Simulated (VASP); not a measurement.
Write the native input for VASP 6.6.1 that does the following.

```
Task                   : single point
Functional             : RPBE
Dispersion             : D3(BJ)
Potentials or basis    : VASP PAW PBE potentials, release 64 (Be)
Cutoff                 : 600 eV
k mesh                 : 24 × 24 × 12
Occupations            : gaussian, width 0.1 eV
Spin                   : no spin polarisation
Dipole correction      : no
Further INCAR settings : ALGO = Normal; EDIFF = 1e-06; NBANDS = 9
```

The structure of Be lies in POSCAR:

```
Be
1.0
    2.2163864285      0.0000000000      0.0000000000
   -1.1081932142      1.9194469517      0.0000000000
    0.0000000000      0.0000000000      3.4951294941
Be
2
Direct
    0.3333333333      0.6666666667      0.2500000000
    0.6666666667      0.3333333333      0.7500000000
```

These files were run (other wordings do the same):

INCAR

```
SYSTEM = Be
ALGO     = Normal         ! electronic algorithm
EDIFF    = 1E-6           ! SCF threshold, eV
ENCUT    = 600            ! plane-wave cutoff, eV
GGA      = RP             ! functional
GGA_COMPAT= .FALSE.      
ISIF     = 2              ! what is computed and relaxed
ISMEAR   = 0              ! smearing method
IVDW     = 12             ! dispersion correction
LASPH    = .TRUE.         ! aspherical terms in the spheres
LCHARG   = .FALSE.        ! write CHGCAR
LREAL    = .FALSE.        ! projectors in reciprocal space
LWAVE    = .FALSE.        ! write WAVECAR
NBANDS   = 9              ! bands
NELM     = 120            ! most SCF steps
PREC     = Accurate       ! precision mode
SIGMA    = 0.1            ! smearing width, eV
```

KPOINTS

```
k-points
0
G
  24 24 12
  0 0 0
```

Potentials or basis: VASP PAW PBE potentials, release 64 (Be).

Run with:

```bash
$ cat potpaw_PBE.64/Be/POTCAR > POTCAR
$ mpirun -np 1 vasp_std > vasp.out
```

Results of the run:

```json
{"Pressure": "-17.1 GPa", "Band gap on the k mesh": "zero (bands 2 and 3 overlap by 2.15 eV)", "Dispersion energy per atom": "-1.399 eV"}
```

Caveat: the cell stands under tension; the dispersion term is far too large for a dense solid, which distorts pressure and volume; the PAW data sets were made with another functional, which shifts forces and pressure a little.

Run time: 30 s on 1 thread of Intel Xeon 8481C, on a shared host, peak memory 0.18 GiB.
